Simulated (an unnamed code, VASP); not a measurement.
## RbCl: VASP beside the unnamed code

```xyz
2
Lattice="0.0000 3.2740 3.2740 3.2740 0.0000 3.2740 3.2740 3.2740 0.0000" Properties=species:S:1:pos:R:3 pbc="T T T"
Rb    0.0100    0.0100    0.0100
Cl    3.2740    3.2740    3.2740
```

Change from the starting cell: atom 1 moved by [0.01, 0.01, 0.01] A.

Alike in both runs: task single point; functional PBEsol; k mesh 6 × 6 × 6; no spin polarisation.

```csv
,VASP,unnamed code
version,VASP 6.6.1,unnamed code
potentials or method,"VASP PAW PBE potentials, release 64 (Rb_sv, Cl), cutoff 500 eV","all-electron LAPW, scalar-relativistic"
occupations,"gaussian, width 0.01 eV",fixed
```

|  | VASP | unnamed code | unnamed code less VASP |
| --- | --- | --- | --- |
| gap on the k mesh at the Fermi level (eV) | 4.89 | 4.89 | +0.004 |
| pressure (GPa) | 0.0 | 0.0 | -0.01 |
| rms of the force components (eV/Å) | 0.012 | 0.012 | -0.0002 |

VASP's potentials were made for PBE, not for PBEsol. Atom by atom the forces differ by 0.000 eV/Å (rms over components). The unnamed code ran all-electron here, and VASP with PAW potentials.

How long it took:

- unnamed code: 15 s of wall time on 1 thread of an Arm Neoverse V1, started by `dft run input.yaml --threads 1 --pin off --max-ram 3072MiB --backend cpu --events-out ev --progress --plain --runs-dir out`.

Each run was timed once on a host shared with other jobs, which can slow it. A run may also have computed things that aren't shown. The unnamed code was a development build.
